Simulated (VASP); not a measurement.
A run of VASP 6.6.1 is set up as follows.

File INCAR:

```
PREC = Accurate ; ENCUT = 520
EDIFF = 1E-6 ; ISMEAR = -1
SIGMA = 0.05 ; LREAL = False
LASPH = True ; NELM = 80
ALGO = Normal ; ISIF = 2
LWAVE = False ; LCHARG = False
GGA = RP ; IVDW = 13
NBANDS = 16
```

Contents of KPOINTS:

```
Automatic mesh
0
Gamma
  7 7 5
```

POSCAR

```
CdS
1.0
    3.7071793336      0.0000000000      0.0000000000
   -1.8535896668      3.2105114793      0.0000000000
    0.0000000000      0.0000000000      3.4287894732
Cd S
1 1
Direct
    0.0000000000      0.0000000000      0.6884919109
    0.6666666667      0.3333333333      0.1885080891
```

Potentials or basis: VASP PAW PBE potentials, release 64 (Cd, S).

The run is started by

```bash
$ cat potpaw_PBE.64/Cd/POTCAR potpaw_PBE.64/S/POTCAR > POTCAR
$ mpirun -np 1 vasp_std > vasp.out
```

**Question.** What does it give for the dispersion energy per atom?

**Answer.** -0.782 eV.

**Question.** Predict the pressure.

**Answer.** 0.4 GPa.

Stress tensor (GPa, compression positive):
```
0.37 0.00 0.00
0.00 0.37 0.00
0.00 0.00 0.46
```

Caveat: the k points lie up to 0.37 Å⁻¹ apart; the PAW data sets were made with another functional, which shifts forces and pressure a little; pairwise dispersion overbinds metals, which lowers pressure and volume.

Run time: the RPBE+D4 single point behind this (2 atoms in its input) took 15 s (wall time) on one MPI rank of Intel Xeon Platinum 8488C (Sapphire Rapids). The host was shared with other jobs.
